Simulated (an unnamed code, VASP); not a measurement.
TiGe: VASP beside the unnamed code

The input INCAR:

```
SYSTEM = TiGe
PREC = Accurate
ENCUT = 600
EDIFF = 1E-6
ISMEAR = 0
SIGMA = 0.1
LREAL = .False.
LASPH = .True.
NELM = 100
ALGO = Normal
ISIF = 3
LWAVE = .False.
LCHARG = .False.
GGA = PE
IBRION = 2
NSW = 100
EDIFFG = -0.05
```

Contents of KPOINTS:

```
Automatic mesh
0
Gamma
  12 12 12
  0 0 0
```

The input POSCAR:

```
TiGe
1.0
    1.2713779926      0.7340304263      4.1523031360
   -1.2713779926      0.7340304263      4.1523031360
    0.0000000000     -1.4680608525      4.1523031360
Ti Ge
1 1
Direct
    0.0000000000      0.0000000000      0.0000000000
    0.5000000000      0.5000000000      0.5000000000
```

Input for the unnamed code:

```yaml
crystal:
  lattice:
    - [1.2713779926, 0.7340304263, 4.152303136]
    - [-1.2713779926, 0.7340304263, 4.152303136]
    - [0.0, -1.4680608525, 4.152303136]
  atoms:
    - { symbol: Ti, position: [0.0, 0.0, 0.0] }
    - { symbol: Ge, position: [0.5, 0.5, 0.5] }
basis:
  ecutwfc: 420
kpoints:
  mp_grid: { grid: [12, 12, 12] }
hamiltonian:
  xc: pbe
scf:
  occupations: { method: gaussian, width: 0.1 }
output:
  forces: true
  stress: true
  eigenvalues: true
relax:
  adjacent_minimum: "off"
  f_tol: 0.05
  max_steps: 80
  cell: { stress_tol: 0.5 }
```

Alike in both runs: task relaxation of cell and atoms; functional PBE; k mesh 12 × 12 × 12; occupations gaussian, width 0.1 eV; no spin polarisation.

```csv
,VASP,unnamed code
version,VASP 6.6.1,unnamed code
potentials or method,"VASP PAW PBE potentials, release 64 (Ti_sv, Ge_d), cutoff 600 eV","scalar-relativistic, plane waves, PAW"
valence electrons in the cell,26,26
```

|  | VASP | unnamed code | unnamed code less VASP |
| --- | --- | --- | --- |
| gap on the k mesh at the Fermi level, each at its own relaxed structure (eV) | none | none | - |
| relaxed volume (Å³/atom) | 16.48 | 16.44 | -0.036 |
| relaxed cell length with the largest relative difference (Å) | 4.658 | 4.654 | -0.0044 |

A gap of «none» marks a metal or a gap that the smearing closes.

Noted on VASP's run: the volume moved by over 15 %.

Run times:

- unnamed code: 38 s of wall time on 2 threads of an Intel Xeon Platinum 8259CL (Skylake/Cascade Lake), started by `dft run input.yaml --threads 2 --pin off --max-ram 7168MiB --backend cpu --events-out ev --progress --plain --runs-dir out`.

Each run was timed once on a shared host, so it is rough. The unnamed code's time covers its whole relaxation, of 10 steps. The unnamed code was a development build. These times show the scale of the cost.
